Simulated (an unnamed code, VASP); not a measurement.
Ca3ScN2 in VASP and in the unnamed code

```xyz
6
Lattice="2.7423 1.5833 3.2953 -2.7423 1.5833 3.2953 0.0000 -3.1666 3.2953" Properties=species:S:1:pos:R:3 pbc="T T T"
Ca   -1.8578    0.0000    4.9429
Ca    0.9289   -1.6089    4.9429
Ca    0.9289    1.6089    4.9429
Sc    0.0000    0.0000    0.0000
N     0.0000    0.0000    3.3115
N     0.0000    0.0000    6.5743
```

Alike in both runs: task relaxation of cell and atoms; functional PBE; k mesh 6 × 6 × 6; occupations gaussian, width 0.1 eV; no spin polarisation.

|  | VASP | unnamed code |
| --- | --- | --- |
| version | VASP 6.6.1 | unnamed code |
| potentials or method | VASP PAW PBE potentials, release 64 (Ca_sv, Sc_sv, N) | scalar-relativistic, plane waves, PAW |
| plane-wave cutoff (eV) | 600 | 420 |
| valence electrons in the cell | 51 | 51 |

The unnamed code gave:

* gap on the k mesh at the Fermi level, each at its own relaxed structure (eV): none
* relaxed volume (Å³/atom): 34.73
* relaxed length of the cell vector where the two differ most in proportion (Å): 6.359

Problem. What did VASP give for the same quantities?

Solution. gap on the k mesh at the Fermi level, each at its own relaxed structure (eV): none; relaxed volume (Å³/atom): 21.30; relaxed length of the cell vector where the two differ most in proportion (Å): 5.089.

A gap of «none» marks a metal or a gap that the smearing closes. One of these differences is far larger than is usual between the two programs; its cause wasn't traced.

Noted on VASP's run: the volume moved by over 15 %.

Cost of the runs:

|  | VASP | unnamed code |
| --- | --- | --- |
| wall time | not given | 14 min |
| run on | 1 core | 1 thread |
| processor | Intel Xeon Platinum 8559C (Emerald Rapids) | Intel Xeon at 2.5 GHz (Skylake/Cascade Lake) |
| launch command | `mpirun -np 1 vasp_std > vasp.out` | `dft run input.yaml --threads 1 --pin off --max-ram 2560MiB --backend cpu --events-out ev --progress --plain --runs-dir out` |

Each time is that of a single run on a shared host, so it is rough. The unnamed code's time covers its whole relaxation, of 32 steps. The unnamed code was a development build.
